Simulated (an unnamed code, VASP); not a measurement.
## KReSe2 in VASP and in the unnamed code

Contents of INCAR:

```
SYSTEM = KReSe2
ALGO     = Normal         ! electronic algorithm
EDIFF    = 1E-7           ! SCF threshold, eV
ENCUT    = 520            ! plane-wave cutoff, eV
GGA      = PE             ! functional
ISIF     = 2              ! what is computed and relaxed
ISMEAR   = -1             ! smearing method
LASPH    = .TRUE.         ! aspherical terms in the spheres
LCHARG   = .TRUE.         ! write CHGCAR
LELF     = .TRUE.         ! ELF
LREAL    = .FALSE.        ! projectors in reciprocal space
LVHAR    = .TRUE.       
LWAVE    = .FALSE.        ! write WAVECAR
NBANDS   = 22             ! bands
NELM     = 60             ! most SCF steps
PREC     = Accurate       ! precision mode
SIGMA    = 0.05           ! smearing width, eV
```

Contents of KPOINTS:

```
k-points
0
G
  8 8 8
  0 0 0
```

POSCAR

```
KReSe2
1.0
    1.9370732348      1.1183697543      7.0323150197
   -1.9370732348      1.1183697543      7.0323150197
    0.0000000000     -2.2367395087      7.0323150197
K Re Se
1 1 2
Direct
    0.5000000000      0.5000000000      0.5000000000
    0.0000000000      0.0000000000      0.0000000000
    0.2667000000      0.2667000000      0.2667000000
    0.7333000000      0.7333000000      0.7333000000
```

The input input.yaml:

```yaml
crystal:
  lattice:
    - [1.9370732348, 1.1183697543, 7.0323150197]
    - [-1.9370732348, 1.1183697543, 7.0323150197]
    - [0.0, -2.2367395087, 7.0323150197]
  atoms:
    - { symbol: K, position: [0.5, 0.5, 0.5] }
    - { symbol: Re, position: [0.0, 0.0, 0.0] }
    - { symbol: Se, position: [0.2667, 0.2667, 0.2667] }
    - { symbol: Se, position: [0.7333, 0.7333, 0.7333] }
hamiltonian:
  xc: pbe
  pseudopotentials: { kind: paw }
kpoints:
  mp_grid: { grid: [8, 8, 8] }
scf:
  occupations: { method: fermi_dirac, width: 0.05 }
output:
  forces: true
  stress: true
  eigenvalues: true
  write_density: true
  write_potential: true
  elf: true
  volumetric_format: npy
```

Alike in both runs: task single point; functional PBE; k mesh 8 × 8 × 8; occupations fermi-dirac, width 0.05 eV; no spin polarisation.

|  | VASP | unnamed code |
| --- | --- | --- |
| version | VASP 6.6.1 | unnamed code |
| potentials or method | VASP PAW PBE potentials, release 64 (K_sv, Re, Se) | unnamed-code PAW |
| plane-wave cutoff (eV) | 520 | 420 |
| valence electrons in the cell | 28 | 56 |

The unnamed code gave:

| Property | Result |
| --- | --- |
| gap on the k mesh at the Fermi level (eV) | none |
| pressure (GPa) | -2.1 |
| traceless stress, the component that is largest in VASP (GPa) | -0.33 |
| rms of the force components (eV/Å) | 0.674 |

**Question.** Estimate VASP's values.

**Answer.** gap on the k mesh at the Fermi level (eV): none; pressure (GPa): -1.9; traceless stress, the component that is largest in VASP (GPa): -0.33; rms of the force components (eV/Å): 0.678.

Atom by atom the forces differ by 0.004 eV/Å (rms over components). A gap of «none» marks a metal or a gap that the smearing closes. With one functional, cell and mesh, what is left measures potentials, basis and numerics. VASP's potentials hold 28 valence electrons a cell and the unnamed code's 56, so a difference there can come from the potentials and not from the codes.

Spin-orbit coupling is off throughout.

How long it took:

|  | VASP | unnamed code |
| --- | --- | --- |
| wall time | not given | 7.1 s |
| run on | 1 core | 2 threads |
| processor | Intel Xeon 8259CL | Arm Neoverse V2 |
| launch command | `mpirun -np 1 vasp_std > vasp.out` | `dft run input.yaml --threads 2 --pin off --max-ram 5120MiB --backend cpu --events-out ev --progress --plain --runs-dir out` |

Each run was timed once on a host shared with other jobs, which can slow it. A run may also have computed things that aren't shown. The unnamed code was a development build. These times show the scale of the cost.
